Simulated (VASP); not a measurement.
# Cu (Fm-3m) in VASP: single point with PBEsol

Aim: the single point of Cu with PBEsol.

All numbers are computed with VASP 6.6.1; they aren't measurements. Logs are shortened: lines on timing, memory, paths and dates and some standing lists are left out, and cuts for length are marked.

**1. The cell of the first run**

Symmetry: Fm-3m, No. 225, cubic system. Conventional cell: a = 3.570 Å, b = 3.570 Å, c = 3.570 Å, α = 90.00°, β = 90.00°, γ = 90.00°. Cu (site symmetry m-3m) has 12 Cu at 2.52 Å within 3.3 Å.

**2. Single point, PBEsol**

File INCAR:

```
SYSTEM = Cu
PREC     = Accurate       ! precision mode
ENCUT    = 600            ! plane-wave cutoff, eV
EDIFF    = 1E-6           ! SCF threshold, eV
ISMEAR   = 0              ! smearing method
SIGMA    = 0.1            ! smearing width, eV
LREAL    = .FALSE.        ! projectors in reciprocal space
LASPH    = .TRUE.         ! aspherical terms in the spheres
NELM     = 120            ! most SCF steps
ALGO     = Normal         ! electronic algorithm
ISIF     = 2              ! what is computed and relaxed
LWAVE    = .FALSE.        ! write WAVECAR
LCHARG   = .FALSE.        ! write CHGCAR
GGA      = PS             ! functional
NBANDS   = 12             ! bands
GGA_COMPAT= .FALSE.
```

File KPOINTS:

```
Automatic mesh
0
G
  8 8 8
  0 0 0
```

File POSCAR:

```
Cu
1.0
    0.0000000000      1.7850000000      1.7850000000
    1.7850000000      0.0000000000      1.7850000000
    1.7850000000      1.7850000000      0.0000000000
Cu
1
Direct
    0.0000000000      0.0000000000      0.0000000000
```

Potentials or basis: VASP PAW PBE potentials, release 64 (Cu).

The run is started by

```sh
> cat potpaw_PBE.64/Cu/POTCAR > POTCAR
> mpirun -np 1 vasp_std > vasp.out
```

OUTCAR:

```text
SYSTEM = Cu
   PREC = Accurate
   ENCUT = 600
   EDIFF = 1E-6
   ISMEAR = 0
   LREAL = .FALSE.
   LASPH = .TRUE.
   NELM = 120
   ISIF = 2
   GGA = PS

 ion  position               nearest neighbor table
   1  0.000  0.000  0.000-

  LATTYP: Found a face centered cubic cell.
 ALAT       =     3.5700000000

  Lattice vectors:

 A1 = (   0.0000000000,   1.7850000000,   1.7850000000)
 A2 = (   1.7850000000,   0.0000000000,   1.7850000000)
 A3 = (   1.7850000000,   1.7850000000,   0.0000000000)

Analysis of symmetry for initial positions (statically):
=====================================================================
 Subroutine PRICEL returns:
 Original cell was already a primitive cell.

 Routine SETGRP: Setting up the symmetry group for a
 face centered cubic supercell.

 Subroutine GETGRP returns: Found 48 space group operations
 (whereof 48 operations were pure point group operations)
 out of a pool of 48 trial point group operations.

The static configuration has the point symmetry O_h .

Analysis of symmetry for dynamics (positions and initial velocities):
=====================================================================
 Subroutine PRICEL returns:
 Original cell was already a primitive cell.

 Routine SETGRP: Setting up the symmetry group for a
 face centered cubic supercell.

 Subroutine GETGRP returns: Found 48 space group operations
 (whereof 48 operations were pure point group operations)
 out of a pool of 48 trial point group operations.

The dynamic configuration has the point symmetry O_h .

 Subroutine INISYM returns: Found 48 space group operations
 (whereof 48 operations are pure point group operations),
 and found     1 'primitive' translations

----------------------------------------------------------------------------------------

                                     Primitive cell

  volume of cell :      11.3748

  direct lattice vectors                    reciprocal lattice vectors
     0.000000000  1.785000000  1.785000000    -0.280112045  0.280112045  0.280112045
     1.785000000  0.000000000  1.785000000     0.280112045 -0.280112045  0.280112045
     1.785000000  1.785000000  0.000000000     0.280112045  0.280112045 -0.280112045

  length of vectors
     2.524371209  2.524371209  2.524371209     0.485168293  0.485168293  0.485168293

  position of ions in fractional coordinates (direct lattice)
     0.000000000  0.000000000  0.000000000

  ion indices of the primitive-cell ions
   primitive index   ion index
                 1           1

----------------------------------------------------------------------------------------

 KPOINTS: Automatic mesh

Automatic generation of k-mesh.
 Grid dimensions read from file:
 generate k-points for:    8    8    8

 Generating k-lattice:

  Cartesian coordinates                     Fractional coordinates (reciprocal lattice)
    -0.035014006  0.035014006  0.035014006     0.125000000  0.000000000  0.000000000
     0.035014006 -0.035014006  0.035014006     0.000000000  0.125000000  0.000000000
     0.035014006  0.035014006 -0.035014006     0.000000000  0.000000000  0.125000000

  Length of vectors
     0.060646037  0.060646037  0.060646037

  Shift w.r.t. Gamma in fractional coordinates (k-lattice)
     0.000000000  0.000000000  0.000000000

 Subroutine IBZKPT returns following result:
 ===========================================

 Found     29 irreducible k-points:

 Following reciprocal coordinates:
            Coordinates               Weight
  0.000000  0.000000  0.000000      1.000000
  0.125000  0.000000  0.000000      8.000000
  0.250000  0.000000  0.000000      8.000000
  0.375000  0.000000  0.000000      8.000000
  0.500000  0.000000  0.000000      4.000000
  0.125000  0.125000  0.000000      6.000000
[... 16 lines left out ...]
  0.500000  0.250000  0.125000     48.000000
 -0.375000  0.250000  0.125000     24.000000
 [... further k-points ...]
   k-points           NKPTS =     29   k-points in BZ     NKDIM =     29   number of bands    NBANDS=     12
   number of dos      NEDOS =    301   number of ions     NIONS =      1
   total plane-waves  NPLWV =   8000
   dimension x,y,z NGX =    20 NGY =   20 NGZ =   20
   dimension x,y,z NGXF=    40 NGYF=   40 NGZF=   40
   ions per type =               1
   NGX,Y,Z   is equivalent  to a cutoff of  13.17, 13.17, 13.17 a.u.
   NGXF,Y,Z  is equivalent  to a cutoff of  26.34, 26.34, 26.34 a.u.
 SYSTEM =  Cu
   PREC   = accura    normal or accurate (medium, high low for compatibility)
   ISTART =      0    job   : 0-new  1-cont  2-samecut
   ICHARG =      2    charge: 1-file 2-atom 10-const
   ISPIN  =      1    spin polarized calculation?
   LNONCOLLINEAR =      F non collinear calculations
   LSORBIT =      F    spin-orbit coupling
   LASPH  =      T    aspherical Exc in radial PAW
   ENCUT  =  600.0 eV  44.10 Ry    6.64 a.u.   5.04  5.04  5.04*2*pi/ulx,y,z
   NELM   =    120;   NELMIN=  2; NELMDL= -5     # of ELM steps
   EDIFF  = 0.1E-05   stopping-criterion for ELM
   LREAL  =      F    real-space projection
   EDIFFG = 0.1E-04   stopping-criterion for IOM
   NSW    =      0    number of steps for IOM
   IBRION =     -1    ionic relax: 0-MD 1-quasi-New 2-CG
   NFREE  =      0    steps in history (QN), initial steepest desc. (CG)
   ISIF   =      2    stress and relaxation
   ISYM   =      2    0-nonsym 1-usesym 2-fastsym
   POTIM  = 0.5000    time-step for ionic-motion
   TEBEG  =    0.0;   TEEND  =   0.0 temperature during run
   PSTRESS=    0.0 pullay stress
   NELECT =      11.0000    total number of electrons
   NUPDOWN=      -1.0000    fix difference up-down
   EMIN   =  10.00;   EMAX   =-10.00  energy-range for DOS
   EFERMI =   0.00;   METHOD = LEGACY
   ISMEAR =     0;   SIGMA  =   0.10  broadening in eV -4-tet -1-fermi 0-gaus
   EFERMI_NEDOS =   21; number of points for ismear=-14 and -15
   IALGO  =     38    algorithm
   IMIX   =      4    mixing-type and parameters
     AMIX     =   0.40;   BMIX     =  1.00
     AMIX_MAG =   1.60;   BMIX_MAG =  1.00
  volume/ion in A,a.u.               =      11.37        76.76
  Fermi-wavevector in a.u.,A,eV,Ry     =   1.618915  3.059307 35.659337  2.620887
  Thomas-Fermi vector in A             =   2.713101
   LORBIT       =      0    0 simple, 1 ext, 2 COOP (PROOUT), +10 PAW based schemes
   GGA     = PS    functional components
   LHFCALC =     F    Hartree Fock is set to
   AEXX    =    0.0000 exact exchange contribution
   IVDW    =     0    specifies the selected vdW correction
   LEPSILON=     F    determine dielectric tensor
   LRPA    =     F    only Hartree local field effects (RPA)
 non-spin polarized calculation
 Gauss-broadening in eV      SIGMA  =   0.10
  energy-cutoff  :      600.00
  volume of cell :       11.37
 maximum number of plane-waves:       392
   NGX =  9   NGY =  9   NGZ =  9

 number of electron      11.0000013 magnetization

 Free energy of the ion-electron system (eV)
  ---------------------------------------------------
  ext. energy  EPLUGINS =         0.00000000
  ---------------------------------------------------
  free energy    TOTEN  =        -4.27580038 eV

  energy without entropy =       -4.27245942  energy(sigma->0) =       -4.27412990

 E-fermi :   7.8142     XC(G=0): -13.1275

 val. band max:        7.7414486865   @ k =   0.5000   0.2500   0.1250
 cond. band min:       7.9725972536   @ k =   0.5000   0.1250   0.0000
 fundamental gap:      0.2311485671
 Fermi energy:         7.8141541743

 k-point     1 :       0.0000    0.0000    0.0000
  band No.  band energies     occupation
      1      -1.8053      2.00000
      2       4.7417      2.00000
      3       4.7417      2.00000
      4       4.7417      2.00000
      5       5.6244      2.00000
      6       5.6244      2.00000
      7      30.7564      0.00000
      8      33.6658      0.00000
      9      33.6658      0.00000
     10      33.6658      0.00000
     11      36.1806      0.00000
     12      36.1806      0.00000

 k-point     2 :       0.1250    0.0000    0.0000
  band No.  band energies     occupation
      1      -1.2269      2.00000
      2       4.6234      2.00000
      3       4.8409      2.00000
      4       4.8409      2.00000
      5       5.5929      2.00000
      6       5.5929      2.00000
      7      27.0646      0.00000
      8      31.4673      0.00000
      9      32.4510      0.00000
     10      32.4510      0.00000
     11      38.0636      0.00000
     12      38.0759      0.00000

 k-point     3 :       0.2500    0.0000    0.0000
  band No.  band energies     occupation
      1       0.3706      2.00000
      2       4.4649      2.00000
      3       4.9086      2.00000
      4       4.9086      2.00000
      5       5.7095      2.00000
      6       5.7096      2.00000
      7      20.6094      0.00000
      8      30.6777      0.00000
      9      31.2273      0.00000
     10      31.2273      0.00000
     11      36.9491      0.00000
     12      36.9491      0.00000

 k-point     4 :       0.3750    0.0000    0.0000
  band No.  band energies     occupation
      1       2.1155      2.00000
      2       4.7817      2.00000
      3       4.7817      2.00000
      4       5.1336      2.00000
      5       6.0527      2.00000
      6       6.0527      2.00000
      7      14.9640      0.00000
      8      29.6685      0.00000
      9      30.6198      0.00000
     10      30.6198      0.00000
     11      34.4231      0.00000
     12      34.4231      0.00000

 k-point     5 :       0.5000    0.0000    0.0000
  band No.  band energies     occupation
      1       2.5730      2.00000
      2       4.7082      2.00000
      3       4.7082      2.00000
      4       6.2260      2.00000
      5       6.2260      2.00000
      6       6.7233      2.00000
      7      11.8110      0.00000
      8      29.2311      0.00000
      9      30.4799      0.00000
     10      30.4799      0.00000
     11      33.4542      0.00000
     12      33.4542      0.00000
[... 228 lines left out ...]
      1       2.7703      2.00000
      2       3.2563      2.00000
      3       6.2103      2.00000
      4       6.3759      2.00000
      5       6.3759      2.00000
      6       9.3021      0.00000
      7      15.2413      0.00000
      8      21.2004      0.00000
      9      21.2004      0.00000
     10      25.8189      0.00000
     11      28.7450      0.00000
     12      50.6809      0.00000

 k-point    22 :       0.3750    0.2500    0.1250
  band No.  band energies     occupation
      1       1.6302      2.00000
      2       4.0590      2.00000
      3       4.7329      2.00000
      4       5.4532      2.00000
      5       5.4994      2.00000
      6       6.3469      2.00000
      7      21.4761      0.00000
      8      22.1864      0.00000
      9      27.5483      0.00000
     10      32.1154      0.00000
     11      34.2869      0.00000
     12      38.8590      0.00000

 k-point    23 :       0.5000    0.2500    0.1250
  band No.  band energies     occupation
      1       3.0476      2.00000
      2       4.1098      2.00000
      3       4.4480      2.00000
      4       5.3251      2.00000
      5       5.9776      2.00000
      6       7.7414      1.69615
      7      16.0741      0.00000
      8      21.6362      0.00000
      9      24.6237      0.00000
     10      32.2475      0.00000
     11      35.8537      0.00000
     12      39.7993      0.00000

 k-point    24 :      -0.3750    0.2500    0.1250
  band No.  band energies     occupation
      1       3.3731      2.00000
      2       4.1028      2.00000
      3       4.6566      2.00000
      4       5.2175      2.00000
      5       6.1658      2.00000
      6       9.9952      0.00000
      7      12.2956      0.00000
      8      22.3279      0.00000
      9      22.8301      0.00000
     10      31.9346      0.00000
     11      35.7447      0.00000
     12      43.2829      0.00000

 [... further k-points ...]

------------------------ aborting loop because EDIFF is reached ----------------------------------------

  FORCE on cell =-STRESS in cart. coord.  units (eV):
  Direction    XX          YY          ZZ          XY          YZ          ZX
  --------------------------------------------------------------------------------------
  -------------------------------------------------------------------------------------
  Total        0.0570705      0.0570705      0.0570705     -0.0000000     -0.0000000     -0.0000000
  in kB        8.0385475      8.0385475      8.0385475     -0.0000000     -0.0000000     -0.0000000
  external PRESSURE =       8.0385475 kB  Pullay stress =       0.0000000 kB

 VOLUME and BASIS-vectors are now :
 -----------------------------------------------------------------------------
  energy-cutoff  :      600.00
  volume of cell :       11.37
      direct lattice vectors                 reciprocal lattice vectors
     0.000000000  1.785000000  1.785000000    -0.280112045  0.280112045  0.280112045
     1.785000000  0.000000000  1.785000000     0.280112045 -0.280112045  0.280112045
     1.785000000  1.785000000  0.000000000     0.280112045  0.280112045 -0.280112045

 POSITION                                       TOTAL-FORCE (eV/Angst)
 -----------------------------------------------------------------------------------
      0.00000      0.00000      0.00000        -0.000000     -0.000000      0.000000
 -----------------------------------------------------------------------------------
    total drift:                                0.000000      0.000000      0.000000

  FREE ENERGIE OF THE ION-ELECTRON SYSTEM (eV)
  ---------------------------------------------------
  free  energy   TOTEN  =        -4.2758003847 eV

  energy  without entropy=       -4.2724594243  energy(sigma->0) =       -4.27412990
```

Wall time 4.3 s (1 thread of Intel Xeon 8481C, shared host); peak memory 0.12 GiB.

Results:

```
Free energy            : -4.2758 eV
Pressure               : 0.8 GPa
Band gap on the k mesh : zero (an odd number of electrons rules out a gap without spin polarisation)
```

Caveat: the k points lie up to 0.38 Å⁻¹ apart, too coarse for converged energies and pressures of a metal; the PAW data sets were made with another functional, which shifts forces and pressure a little.

The gap in the log of VASP goes by the Fermi energy; the results here count the filled bands.